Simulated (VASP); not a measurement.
ZnS: single point with PBE

Crystal: ZnS.

```
Zn S
1.0
     0.00000    2.72178    2.72178
     2.72178    0.00000    2.72178
     2.72178    2.72178    0.00000
Zn S
1 1
Direct
  0.00000 0.00000 0.00000
  0.25000 0.25000 0.25000
```

```json
{
 "Program": "VASP 6.6.1",
 "Task": "single point",
 "Functional": "PBE",
 "Potentials or basis": "VASP PAW PBE potentials, release 64 (Zn, S)",
 "Cutoff": "500 eV",
 "k mesh": "10 × 10 × 10",
 "Occupations": "gaussian, width 0.02 eV",
 "Spin": "no spin polarisation"
}
```

The pressure is 0.1 GPa. The band gap on the k mesh is 2.02 eV.

Levels at points of the mesh, in eV from the valence-band top:
| k point | band 5 | band 6 | band 7 | band 8 | band 9 | band 10 | band 11 | band 12 | band 13 | band 14 |
| --- | --- | --- | --- | --- | --- | --- | --- | --- | --- | --- |
| (0.00, 0.00, 0.00) | -5.78 | -5.78 | 0.00 | 0.00 | 0.00 | 2.02 | 6.41 | 6.41 | 6.41 | 11.74 |
| (0.50, 0.00, 0.00) | -5.75 | -5.59 | -5.15 | -0.83 | -0.83 | 3.27 | 6.94 | 6.94 | 8.79 | 12.07 |
| (0.50, 0.50, 0.00) | -5.71 | -5.57 | -4.47 | -2.14 | -2.14 | 3.46 | 4.07 | 10.83 | 11.82 | 11.82 |

Wall time 16 s on 1 thread of Intel Xeon 8481C, with other jobs on the host, peak memory 0.17 GiB.
